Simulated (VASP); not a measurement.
# InP in VASP: a series of runs

InP is run at these levels: PBE+D3(BJ); tasks: single point.

All numbers are computed with VASP 6.6.1; they aren't measurements. Logs are shortened: lines on timing, memory, paths and dates and some standing lists are left out, and cuts for length are marked.

### Step 1. The cell of the first run

The cell holds a slab with vacuum, 4 atoms: a = 4.203 Å, b = 4.203 Å, c = 18.508 Å, α = 90.00°, β = 90.00°, γ = 120.00°.

### Step 2. Single point, PBE+D3(BJ) (layers slid over each other)

File INCAR:

```
SYSTEM = InP
  PREC = Accurate
  ENCUT = 400
  EDIFF = 1E-6
  ISMEAR = 0
  SIGMA = 0.05
  LREAL = .False.
  LASPH = .True.
  NELM = 120
  ALGO = Normal
  ISIF = 2
  LWAVE = .False.
  LCHARG = .True.
  LDIPOL = .True.
  IDIPOL = 3
  DIPOL = 0.5 0.5 0.364
  GGA = PE
  IVDW = 12
  LELF = .True.
  LVHAR = .True.
  LVACPOTAV = .True.
  NBANDS = 26
  GGA_COMPAT = .False.
  NELMDL = -8
```

File KPOINTS:

```
regular mesh
0
Gamma
  9 9 1
  0 0 0
```

File POSCAR:

```
InP
1.0
    4.2027845881      0.0000000000      0.0000000000
   -2.1013922941      3.6397182199      0.0000000000
    0.0000000000      0.0000000000     18.5084778349
In P
2 2
Direct
    0.3333333333      0.6666666667      0.2703754983
    0.6666666667      0.3333333333      0.4845605303
    0.6666666667      0.3333333333      0.2431318253
    1.0000000000      0.0000000000      0.4573168573
```

Potentials or basis: VASP PAW PBE potentials, release 64 (In_d, P).

Launch:

```bash
$ cat potpaw_PBE.64/In_d/POTCAR potpaw_PBE.64/P/POTCAR > POTCAR
$ mpirun -np 1 vasp_std > vasp.out
```

OUTCAR:

```text
SYSTEM = InP
   PREC = Accurate
   ENCUT = 400
   EDIFF = 1E-6
   ISMEAR = 0
   LREAL = .False.
   LASPH = .True.
   NELM = 120
   ISIF = 2
   GGA = PE
   IVDW = 12
   NELMDL = -8
 IVDW          = 12

 ion  position               nearest neighbor table
   1  0.333  0.667  0.270-   3 2.48   3 2.48   3 2.48
   2  0.667  0.333  0.485-   4 2.48   4 2.48   4 2.48
   3  0.667  0.333  0.243-   1 2.48   1 2.48   1 2.48
   4  0.000  0.000  0.457-   2 2.48   2 2.48   2 2.48

  LATTYP: Found a hexagonal cell.
 ALAT       =     4.2027845881
 C/A-ratio  =     4.4038606897

  Lattice vectors:

 A1 = (   4.2027845881,   0.0000000000,   0.0000000000)
 A2 = (  -2.1013922941,   3.6397182199,   0.0000000000)
 A3 = (   0.0000000000,   0.0000000000,  18.5084778349)

Analysis of symmetry for initial positions (statically):
=====================================================================
 Subroutine PRICEL returns:
 Original cell was already a primitive cell.

 Routine SETGRP: Setting up the symmetry group for a
 hexagonal supercell.

 Subroutine GETGRP returns: Found  6 space group operations
 (whereof  6 operations were pure point group operations)
 out of a pool of 24 trial point group operations.

The static configuration has the point symmetry C_3v.

Analysis of symmetry for dynamics (positions and initial velocities):
=====================================================================
 Subroutine PRICEL returns:
 Original cell was already a primitive cell.

 Routine SETGRP: Setting up the symmetry group for a
 hexagonal supercell.

 Subroutine GETGRP returns: Found  6 space group operations
 (whereof  6 operations were pure point group operations)
 out of a pool of 24 trial point group operations.

The dynamic configuration has the point symmetry C_3v.

 Subroutine INISYM returns: Found  6 space group operations
 (whereof  6 operations are pure point group operations),
 and found     1 'primitive' translations

----------------------------------------------------------------------------------------

                                     Primitive cell

  volume of cell :     283.1233

  direct lattice vectors                    reciprocal lattice vectors
     4.202784588  0.000000000  0.000000000     0.237937486  0.137373272  0.000000000
    -2.101392294  3.639718220  0.000000000     0.000000000  0.274746543  0.000000000
     0.000000000  0.000000000 18.508477835     0.000000000  0.000000000  0.054029295

  length of vectors
     4.202784588  4.202784588 18.508477835     0.274746543  0.274746543  0.054029295

  position of ions in fractional coordinates (direct lattice)
     0.333333333  0.666666667  0.270375498
     0.666666667  0.333333333  0.484560530
     0.666666667  0.333333333  0.243131825
     0.000000000  0.000000000  0.457316857

  ion indices of the primitive-cell ions
   primitive index   ion index
                 1           1
                 2           2
                 3           3
                 4           4

----------------------------------------------------------------------------------------

 KPOINTS: regular mesh

Automatic generation of k-mesh.
 Grid dimensions read from file:
 generate k-points for:    9    9    1

 Generating k-lattice:

  Cartesian coordinates                     Fractional coordinates (reciprocal lattice)
     0.026437498  0.015263697  0.000000000     0.111111111 -0.000000000  0.000000000
     0.000000000  0.030527394  0.000000000     0.000000000  0.111111111  0.000000000
     0.000000000  0.000000000  0.054029295     0.000000000  0.000000000  1.000000000

  Length of vectors
     0.030527394  0.030527394  0.054029295

  Shift w.r.t. Gamma in fractional coordinates (k-lattice)
     0.000000000  0.000000000  0.000000000

 Subroutine IBZKPT returns following result:
 ===========================================

 Found     12 irreducible k-points:

 Following reciprocal coordinates:
            Coordinates               Weight
  0.000000  0.000000  0.000000      1.000000
  0.111111 -0.000000  0.000000      6.000000
  0.222222 -0.000000  0.000000      6.000000
  0.333333  0.000000  0.000000      6.000000
  0.444444 -0.000000  0.000000      6.000000
  0.111111  0.111111  0.000000      6.000000
  0.222222  0.111111  0.000000     12.000000
  0.333333  0.111111  0.000000     12.000000
  0.444444  0.111111  0.000000      6.000000
  0.222222  0.222222  0.000000      6.000000
  0.333333  0.222222  0.000000     12.000000
  0.333333  0.333333  0.000000      2.000000
   k-points           NKPTS =     12   k-points in BZ     NKDIM =     12   number of bands    NBANDS=     26
   number of dos      NEDOS =    301   number of ions     NIONS =      4
   total plane-waves  NPLWV =  98784
   dimension x,y,z NGX =    28 NGY =   28 NGZ =  126
   dimension x,y,z NGXF=    56 NGYF=   56 NGZF=  252
   ions per type =               2   2
   NGX,Y,Z   is equivalent  to a cutoff of  11.08, 11.08, 11.32 a.u.
   NGXF,Y,Z  is equivalent  to a cutoff of  22.15, 22.15, 22.64 a.u.
 SYSTEM =  InP
   PREC   = accura    normal or accurate (medium, high low for compatibility)
   ISTART =      0    job   : 0-new  1-cont  2-samecut
   ICHARG =      2    charge: 1-file 2-atom 10-const
   ISPIN  =      1    spin polarized calculation?
   LNONCOLLINEAR =      F non collinear calculations
   LSORBIT =      F    spin-orbit coupling
   LASPH  =      T    aspherical Exc in radial PAW
   ENCUT  =  400.0 eV  29.40 Ry    5.42 a.u.   6.85  6.85 30.18*2*pi/ulx,y,z
   NELM   =    120;   NELMIN=  2; NELMDL= -8     # of ELM steps
   EDIFF  = 0.1E-05   stopping-criterion for ELM
   LREAL  =      F    real-space projection
   EDIFFG = 0.1E-04   stopping-criterion for IOM
   NSW    =      0    number of steps for IOM
   IBRION =     -1    ionic relax: 0-MD 1-quasi-New 2-CG
   NFREE  =      0    steps in history (QN), initial steepest desc. (CG)
   ISIF   =      2    stress and relaxation
   ISYM   =      2    0-nonsym 1-usesym 2-fastsym
   POTIM  = 0.5000    time-step for ionic-motion
   TEBEG  =    0.0;   TEEND  =   0.0 temperature during run
   PSTRESS=    0.0 pullay stress
   NELECT =      36.0000    total number of electrons
   NUPDOWN=      -1.0000    fix difference up-down
   EMIN   =  10.00;   EMAX   =-10.00  energy-range for DOS
   EFERMI =   0.00;   METHOD = LEGACY
   ISMEAR =     0;   SIGMA  =   0.05  broadening in eV -4-tet -1-fermi 0-gaus
   EFERMI_NEDOS =   21; number of points for ismear=-14 and -15
   IALGO  =     38    algorithm
   IMIX   =      4    mixing-type and parameters
     AMIX     =   0.40;   BMIX     =  1.00
     AMIX_MAG =   1.60;   BMIX_MAG =  1.00
  volume/ion in A,a.u.               =      70.78       477.65
  Fermi-wavevector in a.u.,A,eV,Ry     =   0.823222  1.555665  9.220600  0.677695
  Thomas-Fermi vector in A             =   1.934695
   LORBIT       =      0    0 simple, 1 ext, 2 COOP (PROOUT), +10 PAW based schemes
   GGA     = PE    functional components
   LHFCALC =     F    Hartree Fock is set to
   AEXX    =    0.0000 exact exchange contribution
   IVDW    =    12    specifies the selected vdW correction
   LEPSILON=     F    determine dielectric tensor
   LRPA    =     F    only Hartree local field effects (RPA)
 non-spin polarized calculation
 Gauss-broadening in eV      SIGMA  =   0.05
  energy-cutoff  :      400.00
  volume of cell :      283.12
 maximum number of plane-waves:      5175
 NGX is ok and might be reduce to    28
   NGX = 13   NGY = 13   NGZ = 61

 number of electron      35.9999993 magnetization

 dipolmoment           0.000000      0.000000     -0.143946 electrons x Angstroem

 Free energy of the ion-electron system (eV)
  ---------------------------------------------------
  ext. energy  EPLUGINS =         0.00000000
  ---------------------------------------------------
  free energy    TOTEN  =       -15.13123169 eV

  energy without entropy =      -15.13123169  energy(sigma->0) =      -15.13123169

 E-fermi :  -1.1387     XC(G=0):  -4.1431

 val. band max:       -1.3788527014   @ k =   0.3333   0.3333   0.0000
 cond. band min:      -0.7358045880   @ k =   0.0000   0.0000   0.0000
 fundamental gap:      0.6430481134
 Fermi energy:        -1.1386785653

 k-point     1 :       0.0000    0.0000    0.0000
  band No.  band energies     occupation
      1     -16.0640      2.00000
      2     -15.9295      2.00000
      3     -15.9295      2.00000
      4     -15.8287      2.00000
      5     -15.8287      2.00000
      6     -15.3621      2.00000
[... 18 lines left out ...]
     25       3.4398      0.00000
     26       3.7530      0.00000

 k-point     2 :       0.1111   -0.0000    0.0000
  band No.  band energies     occupation
      1     -16.0597      2.00000
      2     -15.9327      2.00000
      3     -15.9231      2.00000
      4     -15.8313      2.00000
      5     -15.8263      2.00000
      6     -15.3575      2.00000
[... 18 lines left out ...]
     25       3.4691      0.00000
     26       3.6814      0.00000

 k-point     3 :       0.2222   -0.0000    0.0000
  band No.  band energies     occupation
      1     -16.0542      2.00000
      2     -15.9364      2.00000
      3     -15.9092      2.00000
      4     -15.8375      2.00000
      5     -15.8180      2.00000
      6     -15.3508      2.00000
[... 18 lines left out ...]
     25       4.1364      0.00000
     26       4.3309      0.00000

 k-point     4 :       0.3333    0.0000    0.0000
  band No.  band energies     occupation
      1     -16.0574      2.00000
      2     -15.9324      2.00000
      3     -15.8977      2.00000
      4     -15.8437      2.00000
      5     -15.8038      2.00000
      6     -15.3524      2.00000
[... 18 lines left out ...]
     25       4.8833      0.00000
     26       5.1545      0.00000
[... 148 lines left out ...]
      1     -16.0466      2.00000
      2     -15.9374      2.00000
      3     -15.8968      2.00000
      4     -15.8428      2.00000
      5     -15.8041      2.00000
      6     -15.3410      2.00000
[... 18 lines left out ...]
     25       4.3143      0.00000
     26       4.7770      0.00000

 k-point    11 :       0.3333    0.2222    0.0000
  band No.  band energies     occupation
      1     -16.0440      2.00000
      2     -15.9334      2.00000
      3     -15.8970      2.00000
      4     -15.8425      2.00000
      5     -15.8019      2.00000
      6     -15.3376      2.00000
[... 18 lines left out ...]
     25       4.9150      0.00000
     26       5.1506      0.00000

 k-point    12 :       0.3333    0.3333    0.0000
  band No.  band energies     occupation
      1     -16.0373      2.00000
      2     -15.9343      2.00000
      3     -15.8986      2.00000
      4     -15.8402      2.00000
      5     -15.8060      2.00000
      6     -15.3305      2.00000
[... 18 lines left out ...]
     25       5.2526      0.00000
     26       5.6197      0.00000

------------------------ aborting loop because EDIFF is reached ----------------------------------------

 Edisp (eV)   -0.75198

 E8    (eV) :    -0.3467

  FORCE on cell =-STRESS in cart. coord.  units (eV):
  Direction    XX          YY          ZZ          XY          YZ          ZX
  --------------------------------------------------------------------------------------
  -------------------------------------------------------------------------------------
  Total      -0.13383    -0.13383    -0.57738     0.00000     0.00000     0.00000
  in kB      -0.75733    -0.75733    -3.26737     0.00000     0.00000     0.00000
  external pressure =       -1.59 kB  Pullay stress =        0.00 kB

 VOLUME and BASIS-vectors are now :
 -----------------------------------------------------------------------------
  energy-cutoff  :      400.00
  volume of cell :      283.12
      direct lattice vectors                 reciprocal lattice vectors
     4.202784588  0.000000000  0.000000000     0.237937486  0.137373272  0.000000000
    -2.101392294  3.639718220  0.000000000     0.000000000  0.274746543  0.000000000
     0.000000000  0.000000000 18.508477835     0.000000000  0.000000000  0.054029295

 POSITION                                       TOTAL-FORCE (eV/Angst)
 -----------------------------------------------------------------------------------
     -0.00000      2.42648      5.00424         0.000000     -0.000000      0.105486
      2.10139      1.21324      8.96848        -0.000000     -0.000000     -0.064419
      2.10139      1.21324      4.50000        -0.000000     -0.000000      0.035759
      0.00000      0.00000      8.46424        -0.000000      0.000000     -0.076826
 -----------------------------------------------------------------------------------
    total drift:                                0.000002     -0.000001      0.001239

  FREE ENERGIE OF THE ION-ELECTRON SYSTEM (eV)
  ---------------------------------------------------
  free  energy   TOTEN  =       -15.8832098522 eV

  energy  without entropy=      -15.8832098522  energy(sigma->0) =      -15.88320985

 vacuum level on the upper side and lower side of the slab         2.683         4.386
```

Run time: 80 s. Hardware: 1 thread of Intel Xeon Platinum 8488C (Sapphire Rapids), shared host; peak memory 0.32 GiB.

Results:

- Free energy: -15.8832 eV
- Largest force: 0.105 eV/Å
- Band gap on the k mesh: 0.64 eV (least direct gap 0.71 eV)
- Dispersion energy per atom: -0.188 eV

Forces on the atoms (eV/Å):
```
In   0.000  0.000  0.105
In   0.000  0.000 -0.064
P    0.000  0.000  0.036
P    0.000  0.000 -0.077
```

Caveat: the cell differs from its parent crystal (layers slid over each other); semilocal functionals underestimate gaps, and a narrow one can read as zero; spin-orbit coupling is left out, which moves the levels of the heavy elements.

### Step 3. Single point, PBE+D3(BJ) (layers slid over each other)

File INCAR:

```
SYSTEM = InP
ALGO = Normal
DIPOL = 0.5 0.5 0.378
EDIFF = 1E-6
ENCUT = 400
GGA = PE
GGA_COMPAT = .False.
IDIPOL = 3
ISIF = 2
ISMEAR = 0
IVDW = 12
LASPH = .True.
LCHARG = .False.
LDIPOL = .True.
LREAL = .False.
LWAVE = .False.
NBANDS = 26
NELM = 120
NELMDL = -8
PREC = Accurate
SIGMA = 0.05
```

File KPOINTS:

```
k-points
0
Gamma
  9 9 1
  0 0 0
```

File POSCAR:

```
InP
1.0
    4.2027845881      0.0000000000      0.0000000000
   -2.1013922941      3.6397182199      0.0000000000
    0.0000000000      0.0000000000     18.5084778349
In P
2 2
Direct
    0.3333333333      0.6666666667      0.2703754983
    0.6666666667      0.3333333333      0.5126557635
    0.6666666667      0.3333333333      0.2431318253
    1.0000000000      0.0000000000      0.4854120905
```

Potentials or basis: VASP PAW PBE potentials, release 64 (In_d, P).

Launch:

```bash
$ cat potpaw_PBE.64/In_d/POTCAR potpaw_PBE.64/P/POTCAR > POTCAR
$ mpirun -np 1 vasp_std > vasp.out
```

It took 83 s on 1 thread of Intel Xeon Platinum 8488C (Sapphire Rapids), shared host; peak memory 0.32 GiB.

Results (log left out):

- Free energy: -15.8061 eV
- Largest force: 0.101 eV/Å
- Band gap on the k mesh: 0.39 eV (least direct gap 0.52 eV)
- Dispersion energy per atom: -0.172 eV

Forces on the atoms (eV/Å):
```
In   0.000  0.000  0.101
In   0.000  0.000 -0.067
P    0.000  0.000  0.042
P    0.000  0.000 -0.076
```

Levels at points of the mesh, in eV from the valence-band top:
| k point | band 15 | band 16 | band 17 | band 18 | band 19 | band 20 | band 21 | band 22 |
| --- | --- | --- | --- | --- | --- | --- | --- | --- |
| (0.00, 0.00, 0.00) | -0.97 | -0.97 | -0.12 | -0.12 | 0.39 | 1.21 | 2.75 | 4.18 |

Caveat: the cell differs from its parent crystal (layers slid over each other); semilocal functionals underestimate gaps, and a narrow one can read as zero; spin-orbit coupling is left out, which moves the levels of the heavy elements.

### Step 4. Single point, PBE+D3(BJ) (layers slid over each other)

File INCAR:

```
ALGO = Normal
DIPOL = 0.5 0.5 0.396
EDIFF = 1E-6
ENCUT = 400
GGA = PE
GGA_COMPAT = False
IDIPOL = 3
ISIF = 2
ISMEAR = 0
IVDW = 12
LASPH = True
LCHARG = False
LDIPOL = True
LREAL = False
LWAVE = False
NBANDS = 26
NELM = 120
NELMDL = -8
PREC = Accurate
SIGMA = 0.05
```

File KPOINTS:

```
k-points
0
Gamma
  9 9 1
```

File POSCAR:

```
InP
1.0
    4.2027845881      0.0000000000      0.0000000000
   -2.1013922941      3.6397182199      0.0000000000
    0.0000000000      0.0000000000     18.5084778349
In P
2 2
Direct
    0.3333333333      0.6666666667      0.2703754983
    0.6666666667      0.3333333333      0.5493956837
    0.6666666667      0.3333333333      0.2431318253
    1.0000000000      0.0000000000      0.5221520108
```

Launch:

```bash
$ cat potpaw_PBE.64/In_d/POTCAR potpaw_PBE.64/P/POTCAR > POTCAR
$ mpirun -np 1 vasp_std > vasp.out
```

Wall time 80 s (1 thread of Intel Xeon Platinum 8488C (Sapphire Rapids), shared host); peak memory 0.32 GiB.

The run converged. Its results:

* Free energy: -15.7257 eV
* Largest force: 0.065 eV/Å
* Band gap on the k mesh: 0.23 eV (least direct gap 0.38 eV)
* Dispersion energy per atom: -0.156 eV

Forces in eV/Å, atoms in the order of the input:
```
In   0.000  0.000  0.065
In   0.000  0.000 -0.045
P    0.000  0.000  0.028
P    0.000  0.000 -0.047
```

Levels at points of the mesh, in eV from the valence-band top:
| k point | band 16 | band 17 | band 18 | band 19 | band 20 | band 21 |
| --- | --- | --- | --- | --- | --- | --- |
| (0.00, 0.00, 0.00) | -1.10 | -0.15 | -0.15 | 0.23 | 1.17 | 2.61 |

Caveat: the cell differs from its parent crystal (layers slid over each other); semilocal functionals underestimate gaps, and a narrow one can read as zero; spin-orbit coupling is left out, which moves the levels of the heavy elements.

### Step 5. Summary

| cell | gap on the mesh (eV) | largest force (eV/Å) |
| --- | --- | --- |
| as given, atomic positions A | 0.64 | 0.11 |
| as given, atomic positions B | 0.39 | 0.10 |
| as given, atomic positions C | 0.23 | 0.06 |

Alike in all rows: task single point; level PBE+D3(BJ); potentials or basis VASP PAW PBE potentials, release 64 (In_d, P); no spin polarisation; k mesh 9 × 9 × 1; cutoff (eV) 400; smearing gaussian 0.05 eV.

Caveats: semilocal functionals underestimate gaps, and a narrow one can read as zero; spin-orbit coupling is left out, which moves the levels of the heavy elements.

Total energies depend on the potentials used, so only differences within one code and one set of settings carry meaning.
